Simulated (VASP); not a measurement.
# GaN (P6_3mc) in VASP: further runs

Runs on GaN. Level: PBE. Tasks: single point.

Program: VASP 6.6.1. These are calculated values, not measurements. Logs are shortened: lines on timing, memory, paths and dates and some standing lists are left out, and cuts for length are marked.

**The experiment to reproduce.**

From “Studying electronic properties in GaN without electrical contacts using γ-γ vs e−-γ Perturbed Angular Correlations”, 2019, pmc:6823545, for a bulk crystal of GaN: band gap 3.503 ± 0.005 eV (direct).

How close the calculation comes is told below.

**1. The cell of the first run**

Symmetry: P6_3mc, No. 186, hexagonal system. The conventional cell has a = 3.218 Å, b = 3.218 Å, c = 5.243 Å, α = 90.00°, β = 90.00°, γ = 120.00°. Ga (site symmetry 3m) has 4 N at 1.97 to 1.98 Å within 2.6 Å. N (site symmetry 3m) has 4 Ga at 1.97 to 1.98 Å within 2.6 Å.

**2. Single point, PBE**

Contents of INCAR:

```
ALGO = Normal
EDIFF = 1E-6
ENCUT = 600
GGA = PE
GGA_COMPAT = False
ISIF = 2
ISMEAR = 0
LASPH = True
LCHARG = False
LREAL = False
LWAVE = False
NBANDS = 26
NELM = 120
PREC = Accurate
SIGMA = 0.01
```

Contents of KPOINTS:

```
k-points
0
Gamma
  6 6 4
```

Contents of POSCAR:

```
GaN
1.0
    3.2184340521      0.0000000000      0.0000000000
   -1.6092170261      2.7872456495      0.0000000000
    0.0000000000      0.0000000000      5.2430136934
Ga N
2 2
Direct
    0.3333333333      0.6666666667     -0.0008688514
    0.6666666667      0.3333333333      0.4991311486
    0.3333333333      0.6666666667      0.3758688514
    0.6666666667      0.3333333333      0.8758688514
```

Potentials or basis: VASP PAW PBE potentials, release 64 (Ga_d, N).

Command:

```console
$ cat potpaw_PBE.64/Ga_d/POTCAR potpaw_PBE.64/N/POTCAR > POTCAR
$ mpirun -np 1 vasp_std > vasp.out
```

OUTCAR:

```text
EDIFF = 1E-6
   ENCUT = 600
   GGA = PE
   ISIF = 2
   ISMEAR = 0
   LASPH = True
   LREAL = False
   NELM = 120
   PREC = Accurate

 ion  position               nearest neighbor table
   1  0.333  0.667  0.999-   4 1.97   4 1.97   4 1.97   3 1.98
   2  0.667  0.333  0.499-   3 1.97   3 1.97   3 1.97   4 1.98
   3  0.333  0.667  0.376-   2 1.97   2 1.97   2 1.97   1 1.98
   4  0.667  0.333  0.876-   1 1.97   1 1.97   1 1.97   2 1.98

  LATTYP: Found a hexagonal cell.
 ALAT       =     3.2184340521
 C/A-ratio  =     1.6290573641

  Lattice vectors:

 A1 = (   3.2184340521,   0.0000000000,   0.0000000000)
 A2 = (  -1.6092170261,   2.7872456495,   0.0000000000)
 A3 = (   0.0000000000,   0.0000000000,   5.2430136934)

Analysis of symmetry for initial positions (statically):
=====================================================================
 Subroutine PRICEL returns:
 Original cell was already a primitive cell.

 Routine SETGRP: Setting up the symmetry group for a
 hexagonal supercell.

 Subroutine GETGRP returns: Found 12 space group operations
 (whereof  6 operations were pure point group operations)
 out of a pool of 24 trial point group operations.

The static configuration has the point symmetry C_3v.
 The point group associated with its full space group is C_6v.

Analysis of symmetry for dynamics (positions and initial velocities):
=====================================================================
 Subroutine PRICEL returns:
 Original cell was already a primitive cell.

 Routine SETGRP: Setting up the symmetry group for a
 hexagonal supercell.

 Subroutine GETGRP returns: Found 12 space group operations
 (whereof  6 operations were pure point group operations)
 out of a pool of 24 trial point group operations.

The dynamic configuration has the point symmetry C_3v.
 The point group associated with its full space group is C_6v.

 Subroutine INISYM returns: Found 12 space group operations
 (whereof  6 operations are pure point group operations),
 and found     1 'primitive' translations

----------------------------------------------------------------------------------------

                                     Primitive cell

  volume of cell :      47.0328
[... 84 lines left out ...]
   LNONCOLLINEAR =      F non collinear calculations
   LSORBIT =      F    spin-orbit coupling
   LASPH  =      T    aspherical Exc in radial PAW
   ENCUT  =  600.0 eV  44.10 Ry    6.64 a.u.   6.43  6.43 10.47*2*pi/ulx,y,z
   NELM   =    120;   NELMIN=  2; NELMDL= -5     # of ELM steps
   EDIFF  = 0.1E-05   stopping-criterion for ELM
   LREAL  =      F    real-space projection
   EDIFFG = 0.1E-04   stopping-criterion for IOM
   NSW    =      0    number of steps for IOM
   IBRION =     -1    ionic relax: 0-MD 1-quasi-New 2-CG
   NFREE  =      0    steps in history (QN), initial steepest desc. (CG)
   ISIF   =      2    stress and relaxation
   ISYM   =      2    0-nonsym 1-usesym 2-fastsym
   POTIM  = 0.5000    time-step for ionic-motion
   TEBEG  =    0.0;   TEEND  =   0.0 temperature during run
   PSTRESS=    0.0 pullay stress
   NELECT =      36.0000    total number of electrons
   NUPDOWN=      -1.0000    fix difference up-down
   EMIN   =  10.00;   EMAX   =-10.00  energy-range for DOS
   EFERMI =   0.00;   METHOD = LEGACY
   ISMEAR =     0;   SIGMA  =   0.01  broadening in eV -4-tet -1-fermi 0-gaus
   EFERMI_NEDOS =   21; number of points for ismear=-14 and -15
   IALGO  =     38    algorithm
   IMIX   =      4    mixing-type and parameters
     AMIX     =   0.40;   BMIX     =  1.00
     AMIX_MAG =   1.60;   BMIX_MAG =  1.00
  volume/ion in A,a.u.               =      11.76        79.35
  Fermi-wavevector in a.u.,A,eV,Ry     =   1.497529  2.829920 30.512351  2.242595
  Thomas-Fermi vector in A             =   2.609406
   LORBIT       =      0    0 simple, 1 ext, 2 COOP (PROOUT), +10 PAW based schemes
   GGA     = PE    functional components
   LHFCALC =     F    Hartree Fock is set to
   AEXX    =    0.0000 exact exchange contribution
   IVDW    =     0    specifies the selected vdW correction
   LEPSILON=     F    determine dielectric tensor
   LRPA    =     F    only Hartree local field effects (RPA)
 non-spin polarized calculation
 Gauss-broadening in eV      SIGMA  =   0.01
  energy-cutoff  :      600.00
  volume of cell :       47.03
 maximum number of plane-waves:      1587
 NGX is ok and might be reduce to    28

 number of electron      36.0000002 magnetization

 Free energy of the ion-electron system (eV)
  ---------------------------------------------------
  ext. energy  EPLUGINS =         0.00000000
  ---------------------------------------------------
  free energy    TOTEN  =       -24.32610216 eV

  energy without entropy =      -24.32610216  energy(sigma->0) =      -24.32610216

 E-fermi :   5.0702     XC(G=0): -11.5144

 val. band max:        5.0112044809   @ k =   0.0000   0.0000   0.0000
 cond. band min:       6.7261751610   @ k =   0.0000   0.0000   0.0000
 fundamental gap:      1.7149706801
 Fermi energy:         5.0701683741

 k-point     1 :       0.0000    0.0000    0.0000
  band No.  band energies     occupation
      1     -10.7254      2.00000
      2      -9.9026      2.00000
      3      -8.4123      2.00000
      4      -8.3977      2.00000
      5      -8.3977      2.00000
      6      -8.3420      2.00000
[... 598 lines left out ...]
     25      18.8181      0.00000
     26      18.8589      0.00000

------------------------ aborting loop because EDIFF is reached ----------------------------------------

  FORCE on cell =-STRESS in cart. coord.  units (eV):
  Direction    XX          YY          ZZ          XY          YZ          ZX
  --------------------------------------------------------------------------------------
  -------------------------------------------------------------------------------------
  Total       -0.0044564     -0.0044564     -0.0101512      0.0000000     -0.0000000      0.0000000
  in kB       -0.1518076     -0.1518076     -0.3458011      0.0000000     -0.0000000      0.0000000
  external PRESSURE =      -0.2164721 kB  Pullay stress =       0.0000000 kB

 VOLUME and BASIS-vectors are now :
 -----------------------------------------------------------------------------
  energy-cutoff  :      600.00
  volume of cell :       47.03
      direct lattice vectors                 reciprocal lattice vectors
     3.218434052  0.000000000  0.000000000     0.310710111  0.179388566  0.000000000
    -1.609217026  2.787245649  0.000000000     0.000000000  0.358777132  0.000000000
     0.000000000  0.000000000  5.243013693     0.000000000  0.000000000  0.190730000

 POSITION                                       TOTAL-FORCE (eV/Angst)
 -----------------------------------------------------------------------------------
     -0.00000      1.85816      5.23846        -0.000000      0.000000      0.000183
      1.60922      0.92908      2.61695         0.000000     -0.000000      0.000183
     -0.00000      1.85816      1.97069        -0.000000     -0.000000     -0.000183
      1.60922      0.92908      4.59219         0.000000     -0.000000     -0.000183
 -----------------------------------------------------------------------------------
    total drift:                                0.000000      0.000001      0.000197

  FREE ENERGIE OF THE ION-ELECTRON SYSTEM (eV)
  ---------------------------------------------------
  free  energy   TOTEN  =       -24.3261021610 eV

  energy  without entropy=      -24.3261021610  energy(sigma->0) =      -24.32610216
```

stdout:

```text
POSCAR found type information on POSCAR GaN
 POSCAR found :  2 types and       4 ions
 scaLAPACK will be used
 LDA part: xc-table for (Slater+PW92), standard interpolation
 POSCAR, INCAR and KPOINTS ok, starting setup
 FFT: planning ... GRIDC
 FFT: planning ... GRID_SOFT
 FFT: planning ... GRID
 WAVECAR not read
 entering main loop
```

Wall time 35 s (1 thread of Intel Xeon (Emerald Rapids), shared host); peak memory 0.18 GiB.

What came out:

```
Free energy            : -24.3261 eV
Pressure               : 0.0 GPa
Band gap on the k mesh : 1.72 eV
```

**3. Single point, PBE**

Contents of INCAR:

```
ALGO = Normal
EDIFF = 1E-6
ENCUT = 600
GGA = PE
GGA_COMPAT = F
ISIF = 2
ISMEAR = 0
LASPH = T
LCHARG = T
LELF = T
LREAL = F
LVHAR = T
LWAVE = F
NBANDS = 26
NELM = 120
PREC = Accurate
SIGMA = 0.01
```

Contents of KPOINTS:

```
k-points
0
Gamma
  6 6 2
```

POSCAR is that of step 2.

Potentials or basis: VASP PAW PBE potentials, release 64 (Ga_d, N).

Command:

```console
$ cat potpaw_PBE.64/Ga_d/POTCAR potpaw_PBE.64/N/POTCAR > POTCAR
$ mpirun -np 1 vasp_std > vasp.out
```

OUTCAR:

```text
EDIFF = 1E-6
   ENCUT = 600
   GGA = PE
   ISIF = 2
   ISMEAR = 0
   LASPH = T
   LREAL = F
   NELM = 120
   PREC = Accurate

 ion  position               nearest neighbor table
   1  0.333  0.667  0.999-   4 1.97   4 1.97   4 1.97   3 1.98
   2  0.667  0.333  0.499-   3 1.97   3 1.97   3 1.97   4 1.98
   3  0.333  0.667  0.376-   2 1.97   2 1.97   2 1.97   1 1.98
   4  0.667  0.333  0.876-   1 1.97   1 1.97   1 1.97   2 1.98

  LATTYP: Found a hexagonal cell.
 ALAT       =     3.2184340521
 C/A-ratio  =     1.6290573641

  Lattice vectors:

 A1 = (   3.2184340521,   0.0000000000,   0.0000000000)
 A2 = (  -1.6092170261,   2.7872456495,   0.0000000000)
 A3 = (   0.0000000000,   0.0000000000,   5.2430136934)

Analysis of symmetry for initial positions (statically):
=====================================================================
 Subroutine PRICEL returns:
 Original cell was already a primitive cell.

 Routine SETGRP: Setting up the symmetry group for a
 hexagonal supercell.

 Subroutine GETGRP returns: Found 12 space group operations
 (whereof  6 operations were pure point group operations)
 out of a pool of 24 trial point group operations.

The static configuration has the point symmetry C_3v.
 The point group associated with its full space group is C_6v.

Analysis of symmetry for dynamics (positions and initial velocities):
=====================================================================
 Subroutine PRICEL returns:
 Original cell was already a primitive cell.

 Routine SETGRP: Setting up the symmetry group for a
 hexagonal supercell.

 Subroutine GETGRP returns: Found 12 space group operations
 (whereof  6 operations were pure point group operations)
[... 110 lines left out ...]
   EFERMI =   0.00;   METHOD = LEGACY
   ISMEAR =     0;   SIGMA  =   0.01  broadening in eV -4-tet -1-fermi 0-gaus
   EFERMI_NEDOS =   21; number of points for ismear=-14 and -15
   IALGO  =     38    algorithm
   IMIX   =      4    mixing-type and parameters
     AMIX     =   0.40;   BMIX     =  1.00
     AMIX_MAG =   1.60;   BMIX_MAG =  1.00
  volume/ion in A,a.u.               =      11.76        79.35
  Fermi-wavevector in a.u.,A,eV,Ry     =   1.497529  2.829920 30.512351  2.242595
  Thomas-Fermi vector in A             =   2.609406
   LORBIT       =      0    0 simple, 1 ext, 2 COOP (PROOUT), +10 PAW based schemes
   GGA     = PE    functional components
   LHFCALC =     F    Hartree Fock is set to
   AEXX    =    0.0000 exact exchange contribution
   IVDW    =     0    specifies the selected vdW correction
   LEPSILON=     F    determine dielectric tensor
   LRPA    =     F    only Hartree local field effects (RPA)
 non-spin polarized calculation
 Gauss-broadening in eV      SIGMA  =   0.01
  energy-cutoff  :      600.00
  volume of cell :       47.03
 maximum number of plane-waves:      1587
 NGX is ok and might be reduce to    28

 number of electron      36.0000002 magnetization

 Free energy of the ion-electron system (eV)
  ---------------------------------------------------
  ext. energy  EPLUGINS =         0.00000000
  ---------------------------------------------------
  free energy    TOTEN  =       -24.32511140 eV

  energy without entropy =      -24.32511140  energy(sigma->0) =      -24.32511140

 E-fermi :   5.0675     XC(G=0): -11.5145

 val. band max:        5.0100166051   @ k =   0.0000   0.0000   0.0000
 cond. band min:       6.7259070650   @ k =   0.0000   0.0000   0.0000
 fundamental gap:      1.7158904599
 Fermi energy:         5.0675130749

 k-point     1 :       0.0000    0.0000    0.0000
  band No.  band energies     occupation
      1     -10.7258      2.00000
      2      -9.9029      2.00000
      3      -8.4120      2.00000
      4      -8.3978      2.00000
      5      -8.3978      2.00000
      6      -8.3421      2.00000
[... 395 lines left out ...]
     25      18.8239      0.00000
     26      18.8543      0.00000

------------------------ aborting loop because EDIFF is reached ----------------------------------------

  FORCE on cell =-STRESS in cart. coord.  units (eV):
  Direction    XX          YY          ZZ          XY          YZ          ZX
  --------------------------------------------------------------------------------------
  -------------------------------------------------------------------------------------
  Total       -0.0475502     -0.0475502     -0.0299814      0.0000000      0.0000000      0.0000000
  in kB       -1.6198037     -1.6198037     -1.0213180      0.0000000      0.0000000      0.0000000
  external PRESSURE =      -1.4203085 kB  Pullay stress =       0.0000000 kB

 VOLUME and BASIS-vectors are now :
 -----------------------------------------------------------------------------
  energy-cutoff  :      600.00
  volume of cell :       47.03
      direct lattice vectors                 reciprocal lattice vectors
     3.218434052  0.000000000  0.000000000     0.310710111  0.179388566  0.000000000
    -1.609217026  2.787245649  0.000000000     0.000000000  0.358777132  0.000000000
     0.000000000  0.000000000  5.243013693     0.000000000  0.000000000  0.190730000

 POSITION                                       TOTAL-FORCE (eV/Angst)
 -----------------------------------------------------------------------------------
     -0.00000      1.85816      5.23846        -0.000000     -0.000000      0.004579
      1.60922      0.92908      2.61695         0.000000     -0.000000      0.004579
     -0.00000      1.85816      1.97069        -0.000000     -0.000000     -0.004579
      1.60922      0.92908      4.59219         0.000000      0.000000     -0.004579
 -----------------------------------------------------------------------------------
    total drift:                                0.000000      0.000001      0.000209

  FREE ENERGIE OF THE ION-ELECTRON SYSTEM (eV)
  ---------------------------------------------------
  free  energy   TOTEN  =       -24.3251114049 eV

  energy  without entropy=      -24.3251114049  energy(sigma->0) =      -24.32511140
```

Run time: 45 s. Hardware: 1 thread of Intel Xeon 8481C, shared host; peak memory 0.18 GiB.

Results:

```
Free energy            : -24.3251 eV
Pressure               : -0.1 GPa
Largest force          : 0.005 eV/Å
Band gap on the k mesh : 1.72 eV
```

Forces in eV/Å, atoms in the order of the input:
```
Ga   0.000  0.000  0.005
Ga   0.000  0.000  0.005
N    0.000  0.000 -0.005
N    0.000  0.000 -0.005
```

Levels at points of the mesh, in eV from the valence-band top:
```
           k point  band 15  band 16  band 17  band 18  band 19  band 20  band 21  band 22
(0.00, 0.00, 0.00)    -1.00    -0.03     0.00     0.00     1.72     4.06     9.02     9.73
(0.50, 0.00, 0.00)    -4.07    -2.64    -2.11    -0.96     4.98     5.37     5.98     8.35
(0.00, 0.00, 0.50)    -0.51    -0.51    -0.51    -0.51     4.06     4.06     8.31     8.31
(0.50, 0.00, 0.50)    -1.87    -1.87    -1.83    -1.83     4.31     4.31     7.58     7.58
```

Caveat: the k points lie up to 0.60 Å⁻¹ apart. As with any semilocal functional, this PBE gap is likely too small.

**4. Against experiment**

Step 2. Measured gap of GaN: 3.503 eV (direct; quoted in “Studying electronic properties in GaN without electrical contacts using γ-γ vs e−-γ Perturbed Angular Correlations”, 2019, pmc:6823545). This calculation gives 1.72 eV (-1.79 eV). So large a miss can be the level of theory's own, or it may mean another phase, state or a wrong row. Spin-orbit coupling on Ga is left out. The value is that of PBE, without temperature or zero-point motion. Semilocal functionals fall short of measured gaps as a rule.
